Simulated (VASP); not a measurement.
# Ti2O (P-3m1) in VASP: notebook, part 2 of 2

VASP 6.6.1. The steps go on from the part before.

### 3 Single point, r2SCAN+U (strain +0.080 along x and y, +0.080 along z)

The input, POSCAR:

```
Ti2O
1.0
    3.2063198354      0.0000000000      0.0000000000
   -1.6031599177      2.7767544301      0.0000000000
    0.0000000000      0.0000000000      5.2798396673
Ti O
2 1
Direct
    0.6666666667      0.3333333333      0.2707615662
    0.3333333333      0.6666666667      0.7292384338
    0.0000000000      0.0000000000      0.0000000000
```

The input, INCAR.step1:

```
SYSTEM = Ti2O
ALGO     = Normal         ! electronic algorithm
EDIFF    = 1E-5           ! SCF threshold, eV
ENCUT    = 660            ! plane-wave cutoff, eV
GGA      = PE             ! functional
GGA_COMPAT= .FALSE.      
ISMEAR   = 0              ! smearing method
LASPH    = .TRUE.         ! aspherical terms in the spheres
LCHARG   = .FALSE.        ! write CHGCAR
LDAU     = .TRUE.         ! DFT+U
LDAUJ    = 0 0          
LDAUL    = 2 -1           ! shell
LDAUTYPE = 2            
LDAUU    = 4 0            ! U, eV
LMAXMIX  = 4              ! l up to which the mixer works
LREAL    = .FALSE.        ! projectors in reciprocal space
LWAVE    = .TRUE.         ! write WAVECAR
NBANDS   = 22             ! bands
NELM     = 200            ! most SCF steps
PREC     = Accurate       ! precision mode
SIGMA    = 0.15           ! smearing width, eV
```

The input, INCAR.step2:

```
SYSTEM = Ti2O
ALGO     = Normal         ! electronic algorithm
EDIFF    = 1E-6           ! SCF threshold, eV
ENCUT    = 660            ! plane-wave cutoff, eV
GGA_COMPAT= .FALSE.      
ISIF     = 2              ! what is computed and relaxed
ISMEAR   = 0              ! smearing method
ISTART   = 1            
LASPH    = .TRUE.         ! aspherical terms in the spheres
LCHARG   = .TRUE.         ! write CHGCAR
LDAU     = .TRUE.         ! DFT+U
LDAUJ    = 0 0          
LDAUL    = 2 -1           ! shell
LDAUPRINT= 1            
LDAUTYPE = 2            
LDAUU    = 4 0            ! U, eV
LELF     = .TRUE.         ! ELF
LMAXMIX  = 4              ! l up to which the mixer works
LMIXTAU  = .TRUE.       
LREAL    = .FALSE.        ! projectors in reciprocal space
LVHAR    = .TRUE.       
LWAVE    = .FALSE.        ! write WAVECAR
METAGGA  = R2SCAN         ! meta-GGA
NBANDS   = 22             ! bands
NELM     = 200            ! most SCF steps
PREC     = Accurate       ! precision mode
SIGMA    = 0.15           ! smearing width, eV
```

The input, KPOINTS:

```
k-points
0
G
  18 18 10
  0 0 0
```

Potentials or basis: VASP PAW PBE potentials, release 64 (Ti_sv, O).

Run with:

```sh
$ cat potpaw_PBE.64/Ti_sv/POTCAR potpaw_PBE.64/O/POTCAR > POTCAR
$ cp INCAR.step1 INCAR
$ mpirun -np 1 vasp_std > vasp.out
$ cp INCAR.step2 INCAR
$ mpirun -np 1 vasp_std > vasp.out
```

Run time: 70 min. Hardware: 1 thread of Oxide Virtual Turin-like, shared host; peak memory 0.49 GiB.

Results (log left out):

```yaml
Free_energy: -31.1432 eV
Pressure: -25.5 GPa
Largest_force: 0.118 eV/Å
Band_gap_on_the_k_mesh: zero (bands 15 and 16 overlap by 0.80 eV)
```

Forces on the atoms (eV/Å):
```
Ti   0.000  0.000 -0.118
Ti   0.000  0.000  0.118
O    0.000  0.000  0.000
```

Stress tensor (GPa, compression positive):
```
-25.45   0.00   0.00
  0.00 -25.45   0.00
  0.00   0.00 -25.59
```

Levels at points of the mesh, in eV from the Fermi level:
```
           k point  band 13  band 14  band 15  band 16  band 17  band 18
(0.00, 0.00, 0.00)    -4.81    -0.64     0.00     0.47     0.47     0.82
(0.50, 0.00, 0.00)    -2.02    -1.56    -1.19     0.74     1.41     1.85
(0.00, 0.00, 0.50)    -2.86    -1.97     0.23     0.23     0.61     1.12
(0.50, 0.00, 0.50)    -1.84    -1.51    -0.59    -0.50     0.95     2.04
```

Eigenvalues of the final occupation matrices:
```
    site  spin  trace               eigenvalues
site 1 d     1   0.80  0.12 0.12 0.17 0.17 0.21
site 1 d     2   0.80  0.12 0.12 0.17 0.17 0.21
site 2 d     1   0.80  0.12 0.12 0.17 0.17 0.21
site 2 d     2   0.80  0.12 0.12 0.17 0.17 0.21
```

Caveat: the cell differs from its parent crystal (strain +0.080 along x and y, +0.080 along z); the cell stands under tension; the PAW data sets were made with another functional, which shifts forces and pressure a little; U without spin polarisation on a metal has little footing.

### 4 Single point, r2SCAN+U (strain +0.000 along x and y, -0.080 along z)

The input, POSCAR:

```
Ti2O
1.0
    2.9688146624      0.0000000000      0.0000000000
   -1.4844073312      2.5710689168      0.0000000000
    0.0000000000      0.0000000000      4.4976411981
Ti O
2 1
Direct
    0.6666666667      0.3333333333      0.2707615662
    0.3333333333      0.6666666667      0.7292384338
    0.0000000000      0.0000000000      0.0000000000
```

The input, INCAR.step1:

```
SYSTEM = Ti2O
PREC     = Accurate       ! precision mode
ENCUT    = 660            ! plane-wave cutoff, eV
ISMEAR   = 0              ! smearing method
SIGMA    = 0.15           ! smearing width, eV
LREAL    = .FALSE.        ! projectors in reciprocal space
LASPH    = .TRUE.         ! aspherical terms in the spheres
NELM     = 200            ! most SCF steps
LMAXMIX  = 4              ! l up to which the mixer works
LDAU     = .TRUE.         ! DFT+U
LDAUTYPE = 2            
LDAUL    = 2 -1           ! shell
LDAUU    = 4 0            ! U, eV
LDAUJ    = 0 0          
NBANDS   = 22             ! bands
GGA      = PE             ! functional
ALGO     = Normal         ! electronic algorithm
EDIFF    = 1E-5           ! SCF threshold, eV
LWAVE    = .TRUE.         ! write WAVECAR
LCHARG   = .FALSE.        ! write CHGCAR
GGA_COMPAT= .FALSE.
```

The input, INCAR.step2:

```
SYSTEM = Ti2O
PREC     = Accurate       ! precision mode
ENCUT    = 660            ! plane-wave cutoff, eV
EDIFF    = 1E-6           ! SCF threshold, eV
ISMEAR   = 0              ! smearing method
SIGMA    = 0.15           ! smearing width, eV
LREAL    = .FALSE.        ! projectors in reciprocal space
LASPH    = .TRUE.         ! aspherical terms in the spheres
NELM     = 200            ! most SCF steps
ALGO     = Normal         ! electronic algorithm
ISIF     = 2              ! what is computed and relaxed
LWAVE    = .FALSE.        ! write WAVECAR
LCHARG   = .FALSE.        ! write CHGCAR
LMAXMIX  = 4              ! l up to which the mixer works
LDAU     = .TRUE.         ! DFT+U
LDAUTYPE = 2            
LDAUL    = 2 -1           ! shell
LDAUU    = 4 0            ! U, eV
LDAUJ    = 0 0          
LDAUPRINT= 1            
METAGGA  = R2SCAN         ! meta-GGA
LMIXTAU  = .TRUE.       
NBANDS   = 22             ! bands
ISTART   = 1            
GGA_COMPAT= .FALSE.
```

The input, KPOINTS:

```
regular mesh
0
G
  18 18 10
  0 0 0
```

Run with:

```sh
$ cat potpaw_PBE.64/Ti_sv/POTCAR potpaw_PBE.64/O/POTCAR > POTCAR
$ cp INCAR.step1 INCAR
$ mpirun -np 1 vasp_std > vasp.out
$ cp INCAR.step2 INCAR
$ mpirun -np 1 vasp_std > vasp.out
```

It took 43 min on 1 thread of Oxide Virtual Turin-like, shared host; peak memory 0.39 GiB.

The run converged. Its results:

```yaml
Free_energy: -31.5278 eV
Pressure: 25.8 GPa
Largest_force: 0.526 eV/Å
Band_gap_on_the_k_mesh: zero (bands 15 and 16 overlap by 1.05 eV)
```

Forces on the atoms (eV/Å):
```
Ti   0.000  0.000 -0.526
Ti   0.000  0.000  0.526
O    0.000  0.000  0.000
```

Stress tensor (GPa, compression positive):
```
16.82  0.00  0.00
 0.00 16.82  0.00
 0.00  0.00 43.89
```

Levels at points of the mesh, in eV from the Fermi level:
| k point | band 11 | band 12 | band 13 | band 14 | band 15 | band 16 | band 17 | band 18 | band 19 | band 20 |
| --- | --- | --- | --- | --- | --- | --- | --- | --- | --- | --- |
| (0.00, 0.00, 0.00) | -7.28 | -7.28 | -4.64 | -0.54 | 0.45 | 0.51 | 0.51 | 1.24 | 1.24 | 1.37 |
| (0.50, 0.00, 0.00) | -7.89 | -7.66 | -3.08 | -2.00 | -1.12 | 1.66 | 1.91 | 3.09 | 3.12 | 3.17 |
| (0.00, 0.00, 0.50) | -7.37 | -7.37 | -2.35 | -1.98 | 0.06 | 0.06 | 1.54 | 2.29 | 2.29 | 2.37 |
| (0.50, 0.00, 0.50) | -7.98 | -7.58 | -2.00 | -1.82 | -0.66 | -0.51 | 0.99 | 2.92 | 2.99 | 3.18 |

Eigenvalues of the final occupation matrices:
| site | spin | trace | eigenvalues |
| --- | --- | --- | --- |
| site 1 d | 1 | 0.92 | 0.15 0.15 0.19 0.19 0.23 |
| site 1 d | 2 | 0.92 | 0.15 0.15 0.19 0.19 0.23 |
| site 2 d | 1 | 0.92 | 0.15 0.15 0.19 0.19 0.23 |
| site 2 d | 2 | 0.92 | 0.15 0.15 0.19 0.19 0.23 |

Caveat: the cell differs from its parent crystal (strain +0.000 along x and y, -0.080 along z); the stress differs along the axes, from 17 to 44 GPa; the PAW data sets were made with another functional, which shifts forces and pressure a little; U without spin polarisation on a metal has little footing.

### 5 Summary

| cell | gap on the mesh (eV) | pressure (GPa) | largest force (eV/Å) |
| --- | --- | --- | --- |
| a = 2.969, b = 2.969, c = 5.084 Å, angles 90.0, 90.0, 120.0°, 3 atoms | none | -3.0 | 0.17 |
| a = 3.206, b = 3.206, c = 5.280 Å, angles 90.0, 90.0, 120.0°, 3 atoms | none | -25.5 | 0.12 |
| a = 2.969, b = 2.969, c = 4.498 Å, angles 90.0, 90.0, 120.0°, 3 atoms | none | 25.8 | 0.53 |

Alike in all rows: task single point; level r2SCAN+U; potentials or basis VASP PAW PBE potentials, release 64 (Ti_sv, O); no spin polarisation; Ti d U = 4.0 eV; k mesh 18 × 18 × 10; cutoff (eV) 660; smearing gaussian 0.15 eV.

Caveats: the PAW data sets were made with another functional, which shifts forces and pressure a little; U without spin polarisation on a metal has little footing; the stress differs along the axes, from -9 to 0 GPa (at least some runs); the cell stands under tension (at least some runs); the stress differs along the axes, from 17 to 44 GPa (at least some runs).

Absolute energies hang on the potentials; compare differences alone.
